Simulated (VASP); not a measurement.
Input of a VASP 6.6.1 run:

POSCAR

```
Cu2O
1.0
    4.2885411012      0.0000000000      0.0000000000
    0.0000000000      4.2885411012      0.0000000000
    0.0000000000      0.0000000000      4.1711768499
Cu O
4 2
Direct
    0.2500000000      0.2500000000      0.7500000000
    0.7500000000      0.2500000000      0.2500000000
    0.2500000000      0.7500000000      0.2500000000
    0.7500000000      0.7500000000      0.7500000000
    0.5000000000      0.5000000000      0.5000000000
    0.0000000000      0.0000000000      0.0000000000
```

File INCAR.step1:

```
PREC = Accurate
ENCUT = 660
ISMEAR = 0
SIGMA = 0.01
LREAL = F
LASPH = T
NELM = 120
NBANDS = 37
GGA = PE
ALGO = Normal
EDIFF = 1E-5
LWAVE = T
LCHARG = F
GGA_COMPAT = F
```

Contents of INCAR.step2:

```
PREC = Accurate
ENCUT = 660
EDIFF = 1E-6
ISMEAR = 0
SIGMA = 0.01
LREAL = F
LASPH = T
NELM = 120
ALGO = Normal
ISIF = 2
LWAVE = F
LCHARG = F
METAGGA = R2SCAN
LMIXTAU = T
NBANDS = 37
ISTART = 1
GGA_COMPAT = F
```

Contents of KPOINTS:

```
Automatic mesh
0
Gamma
  6 6 6
```

Potentials or basis: VASP PAW PBE potentials, release 64 (Cu, O).

Run with:

```sh
$ cat potpaw_PBE.64/Cu/POTCAR potpaw_PBE.64/O/POTCAR > POTCAR
$ cp INCAR.step1 INCAR
$ mpirun -np 1 vasp_std > vasp.out
$ cp INCAR.step2 INCAR
$ mpirun -np 1 vasp_std > vasp.out
```

(1) Estimate the band gap on the k mesh.

(2) What does it give for the pressure?

Results:

(1) 0.74 eV.

(2) 0.5 GPa.

Caveat: the cell differs from its parent crystal (epitaxial xy strain +1.0%); the PAW data sets were made with another functional, which shifts forces and pressure a little.

Time and hardware: the r2SCAN single point behind this (6 atoms in its input) took 8.9 min of wall time on one MPI rank of Intel Xeon 8259CL. The host was shared with other jobs.
